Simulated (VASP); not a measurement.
# PbO (P4/nmm) in VASP: notebook, part 2 of 3

VASP 6.6.1. The steps go on from the part before.

## Step 3: Electric field gradients, LDA (19.04 Å³/atom)

This run uses another cell than the first one, of 19.04 Å³/atom.

The input, INCAR:

```
SYSTEM = PbO
PREC = Accurate ; ENCUT = 1000
EDIFF = 1E-8 ; ISMEAR = -1
SIGMA = 0.03 ; LREAL = .FALSE.
LASPH = .TRUE. ; NELM = 120
ALGO = Normal ; ISIF = 2
LWAVE = .FALSE. ; LCHARG = .FALSE.
GGA = CA ; LEFG = .TRUE.
NBANDS = 28 ; GGA_COMPAT = .FALSE.
```

The input, KPOINTS:

```
regular mesh
0
G
  7 7 6
  0 0 0
```

The input, POSCAR:

```
PbO
1.0
    3.9206853073      0.0000000000      0.0000000000
    0.0000000000      3.9206853073      0.0000000000
    0.0000000000      0.0000000000      4.9541268149
Pb O
2 2
Direct
    0.0000000000      0.5000000000      0.2351000000
    0.5000000000      0.0000000000      0.7649000000
    0.0000000000      0.0000000000      0.0000000000
    0.5000000000      0.5000000000      0.0000000000
```

Potentials or basis: VASP PAW LDA potentials, release 64 (Pb_d, O_h).

The run is started by

```
cat potpaw_LDA.64/Pb_d/POTCAR potpaw_LDA.64/O_h/POTCAR > POTCAR
mpirun -np 1 vasp_std > vasp.out
```

OUTCAR:

```text
SYSTEM = PbO
   PREC = Accurate
   ENCUT = 1000
   EDIFF = 1E-8
   ISMEAR = -1
   LREAL = .FALSE.
   LASPH = .TRUE.
   NELM = 120
   ISIF = 2
   GGA = CA

 ion  position               nearest neighbor table
   1  0.000  0.500  0.235-   3 2.28   4 2.28   3 2.28   4 2.28   2 3.62   2 3.62   2 3.62   2 3.62
                             2 3.82   2 3.82   2 3.82   2 3.82
   2  0.500  0.000  0.765-   3 2.28   4 2.28   4 2.28   3 2.28   1 3.62   1 3.62   1 3.62   1 3.62
                             1 3.82   1 3.82   1 3.82   1 3.82
   3  0.000  0.000  0.000-   1 2.28   2 2.28   1 2.28   2 2.28
   4  0.500  0.500  0.000-   1 2.28   2 2.28   2 2.28   1 2.28

  LATTYP: Found a simple tetragonal cell.
 ALAT       =     3.9206853073
 C/A-ratio  =     1.2635869565

  Lattice vectors:

 A1 = (   3.9206853073,   0.0000000000,   0.0000000000)
 A2 = (   0.0000000000,   3.9206853073,   0.0000000000)
 A3 = (   0.0000000000,   0.0000000000,   4.9541268149)

Analysis of symmetry for initial positions (statically):
=====================================================================
 Subroutine PRICEL returns:
 Original cell was already a primitive cell.

 Routine SETGRP: Setting up the symmetry group for a
 simple tetragonal supercell.

 Subroutine GETGRP returns: Found 16 space group operations
 (whereof  8 operations were pure point group operations)
 out of a pool of 16 trial point group operations.

The static configuration has the point symmetry D_2d.
 The point group associated with its full space group is D_4h.

Analysis of symmetry for dynamics (positions and initial velocities):
=====================================================================
 Subroutine PRICEL returns:
 Original cell was already a primitive cell.

 Routine SETGRP: Setting up the symmetry group for a
 simple tetragonal supercell.

 Subroutine GETGRP returns: Found 16 space group operations
 (whereof  8 operations were pure point group operations)
 out of a pool of 16 trial point group operations.

The dynamic configuration has the point symmetry D_2d.
 The point group associated with its full space group is D_4h.

 Subroutine INISYM returns: Found 16 space group operations
 (whereof  8 operations are pure point group operations),
 and found     1 'primitive' translations

----------------------------------------------------------------------------------------

                                     Primitive cell

  volume of cell :      76.1537

  direct lattice vectors                    reciprocal lattice vectors
     3.920685307  0.000000000  0.000000000     0.255057451  0.000000000  0.000000000
     0.000000000  3.920685307  0.000000000     0.000000000  0.255057451  0.000000000
     0.000000000  0.000000000  4.954126815     0.000000000  0.000000000  0.201851918

  length of vectors
     3.920685307  3.920685307  4.954126815     0.255057451  0.255057451  0.201851918

[... 96 lines left out ...]
   NUPDOWN=      -1.0000    fix difference up-down
   EMIN   =  10.00;   EMAX   =-10.00  energy-range for DOS
   EFERMI =   0.00;   METHOD = LEGACY
   ISMEAR =    -1;   SIGMA  =   0.03  broadening in eV -4-tet -1-fermi 0-gaus
   EFERMI_NEDOS =   21; number of points for ismear=-14 and -15
   IALGO  =     38    algorithm
   IMIX   =      4    mixing-type and parameters
     AMIX     =   0.40;   BMIX     =  1.00
     AMIX_MAG =   1.60;   BMIX_MAG =  1.00
  volume/ion in A,a.u.               =      19.04       128.48
  Fermi-wavevector in a.u.,A,eV,Ry     =   1.320883  2.496108 23.738531  1.744733
  Thomas-Fermi vector in A             =   2.450677
   LORBIT       =      0    0 simple, 1 ext, 2 COOP (PROOUT), +10 PAW based schemes
   GGA     = CA    functional components
   LHFCALC =     F    Hartree Fock is set to
   AEXX    =    0.0000 exact exchange contribution
   IVDW    =     0    specifies the selected vdW correction
   LEPSILON=     F    determine dielectric tensor
   LRPA    =     F    only Hartree local field effects (RPA)
 non-spin polarized calculation
  energy-cutoff  :     1000.00
  volume of cell :       76.15
 maximum number of plane-waves:      5488
   NGX = 21   NGY = 21   NGZ = 25

 number of electron      39.9999998 magnetization

 Free energy of the ion-electron system (eV)
  ---------------------------------------------------
  ext. energy  EPLUGINS =         0.00000000
  ---------------------------------------------------
  free energy    TOTEN  =       -24.40311404 eV

  energy without entropy =      -24.40311404  energy(sigma->0) =      -24.40311404

 E-fermi :   6.2548     XC(G=0): -10.5056

 val. band max:        5.5831430957   @ k =   0.1429   0.0000   0.0000
 cond. band min:       6.9657488035   @ k =   0.4286   0.4286   0.0000
 fundamental gap:      1.3826057078
 Fermi energy:         6.2548112199

 k-point     1 :       0.0000    0.0000    0.0000
  band No.  band energies     occupation
      1     -13.0781      2.00000
      2     -12.4406      2.00000
      3     -10.4966      2.00000
      4     -10.4966      2.00000
      5     -10.4115      2.00000
      6     -10.4052      2.00000
[... 733 lines left out ...]
     27      14.8852      0.00000
     28      15.6452      0.00000

 [... further k-points ...]

------------------------ aborting loop because EDIFF is reached ----------------------------------------

  FORCE on cell =-STRESS in cart. coord.  units (eV):
  Direction    XX          YY          ZZ          XY          YZ          ZX
  --------------------------------------------------------------------------------------
  -------------------------------------------------------------------------------------
  Total        1.0830614      1.0830614      0.9846903      0.0000000      0.0000000      0.0000000
  in kB       22.7862355     22.7862355     20.7166330      0.0000000      0.0000000      0.0000000
  external PRESSURE =      22.0963680 kB  Pullay stress =       0.0000000 kB

 VOLUME and BASIS-vectors are now :
 -----------------------------------------------------------------------------
  energy-cutoff  :     1000.00
  volume of cell :       76.15
      direct lattice vectors                 reciprocal lattice vectors
     3.920685307  0.000000000  0.000000000     0.255057451  0.000000000  0.000000000
     0.000000000  3.920685307  0.000000000     0.000000000  0.255057451  0.000000000
     0.000000000  0.000000000  4.954126815     0.000000000  0.000000000  0.201851918

 POSITION                                       TOTAL-FORCE (eV/Angst)
 -----------------------------------------------------------------------------------
      0.00000      1.96034      1.16472         0.000000      0.000000      0.485917
      1.96034      0.00000      3.78941        -0.000000      0.000000     -0.485917
      0.00000      0.00000      0.00000         0.000000      0.000000      0.000000
      1.96034      1.96034      0.00000         0.000000     -0.000000      0.000000
 -----------------------------------------------------------------------------------
    total drift:                               -0.000000      0.000000     -0.000000

  FREE ENERGIE OF THE ION-ELECTRON SYSTEM (eV)
  ---------------------------------------------------
  free  energy   TOTEN  =       -24.4031140443 eV

  energy  without entropy=      -24.4031140443  energy(sigma->0) =      -24.40311404

 Electric field gradients (V/A^2)
---------------------------------------------------------------------
 ion       V_xx      V_yy      V_zz      V_xy      V_xz      V_yz
---------------------------------------------------------------------
   1     119.730   119.730  -239.460    -0.000     0.000    -0.000
   2     119.730   119.730  -239.460    -0.000    -0.000     0.000
   3       1.615     1.615    -3.231    -0.000    -0.000    -0.000
   4       1.615     1.615    -3.231    -0.000    -0.000    -0.000
---------------------------------------------------------------------

 Electric field gradients after diagonalization (V/A^2)
 (convention: |V_zz| > |V_xx| > |V_yy|)
----------------------------------------------------------------------
 ion       V_xx      V_yy      V_zz     asymmetry (V_yy - V_xx)/ V_zz
----------------------------------------------------------------------
   1     119.730   119.730  -239.460       0.000
   2     119.730   119.730  -239.460       0.000
   3       1.615     1.615    -3.231       0.000
   4       1.615     1.615    -3.231       0.000
----------------------------------------------------------------------

           NMR quadrupolar parameters

 Cq : quadrupolar parameter    Cq=e*Q*V_zz/h
 eta: asymmetry parameters     (V_yy - V_xx)/ V_zz
 Q  : nuclear electric quadrupole moment in mb (millibarn)
----------------------------------------------------------------------
 ion       Cq(MHz)       eta       Q (mb)
----------------------------------------------------------------------
   1      -0.579       0.000       1.000
   2      -0.579       0.000       1.000
   3      -0.008       0.000       1.000
   4      -0.008       0.000       1.000
----------------------------------------------------------------------
```

OSZICAR:

```text
N       E                     dE             d eps       ncg     rms          rms(c)
DAV:   1     0.583390941536E+03    0.58339E+03   -0.28800E+04  2240   0.272E+03
DAV:   2     0.865555850860E+02   -0.49684E+03   -0.47979E+03  2240   0.607E+02
DAV:   3    -0.184085507122E+02   -0.10496E+03   -0.10047E+03  3316   0.225E+02
DAV:   4    -0.285293316165E+02   -0.10121E+02   -0.10038E+02  3004   0.646E+01
DAV:   5    -0.287085554305E+02   -0.17922E+00   -0.17906E+00  2576   0.980E+00    0.121E+01
DAV:   6    -0.246161638804E+02    0.40924E+01   -0.21453E+01  3612   0.393E+01    0.517E+00
DAV:   7    -0.244688325131E+02    0.14733E+00   -0.25239E+00  2784   0.113E+01    0.252E+00
DAV:   8    -0.244182592169E+02    0.50573E-01   -0.60744E-01  2524   0.534E+00    0.960E-01
DAV:   9    -0.244024594690E+02    0.15800E-01   -0.63572E-02  3536   0.241E+00    0.263E-01
DAV:  10    -0.244031083848E+02   -0.64892E-03   -0.12109E-02  2380   0.711E-01    0.590E-02
DAV:  11    -0.244031624777E+02   -0.54093E-04   -0.78928E-04  3384   0.188E-01    0.561E-02
DAV:  12    -0.244031215622E+02    0.40915E-04   -0.68014E-05  2868   0.741E-02    0.254E-02
DAV:  13    -0.244031144165E+02    0.71457E-05   -0.25525E-05  3356   0.315E-02    0.549E-03
DAV:  14    -0.244031141959E+02    0.22064E-06   -0.93110E-07  3096   0.108E-02    0.303E-03
DAV:  15    -0.244031140423E+02    0.15357E-06   -0.71923E-07  3604   0.822E-03    0.406E-04
DAV:  16    -0.244031140443E+02   -0.20200E-08   -0.82106E-08  2744   0.216E-03
   1 F= -.24403114E+02 E0= -.24403114E+02  d E =-.637724E-11
```

stdout:

```text
POSCAR found type information on POSCAR PbO
 POSCAR found :  2 types and       4 ions
 scaLAPACK will be used
 LDA part: xc-table for (Slater(with rela. corr.)+CA(PZ))
 , standard interpolation
 POSCAR, INCAR and KPOINTS ok, starting setup
 FFT: planning ... GRIDC
 FFT: planning ... GRID_SOFT
 FFT: planning ... GRID
 WAVECAR not read
 entering main loop
ion   1

ion   2

ion   3

ion   4
```

It took 2.3 min on 1 thread of Intel Xeon 6975P-C (Granite Rapids), shared host; peak memory 0.34 GiB.

What came out:

```
Free energy                             : -24.4031 eV
Pressure                                : 2.2 GPa
Largest force                           : 0.486 eV/Å
Band gap on the k mesh                  : 1.38 eV (least direct gap 2.27 eV)
Largest electric field gradient by atom : Pb -239.5; O -3.2 V/Å²
```

Forces in eV/Å, atoms in the order of the input:
```
Pb   0.000  0.000  0.486
Pb   0.000  0.000 -0.486
O    0.000  0.000  0.000
O    0.000  0.000  0.000
```

Stress tensor (GPa, compression positive):
```
2.28 0.00 0.00
0.00 2.28 0.00
0.00 0.00 2.07
```

Electric field gradients, principal values (V/Å²):
| atom | least | middle | greatest (by size) |
| --- | --- | --- | --- |
| 1 Pb | 119.730 | 119.730 | -239.460 |
| 2 Pb | 119.730 | 119.730 | -239.460 |
| 3 O | 1.615 | 1.615 | -3.231 |
| 4 O | 1.615 | 1.615 | -3.231 |

Caveat: without QUAD_EFG the Cq values of the log hold for a quadrupole moment of 1 mb, not for the nuclei; spin-orbit coupling is left out, which moves the levels of the heavy elements. A k mesh can miss the band edges.

(Continued in part 3 of 3.)
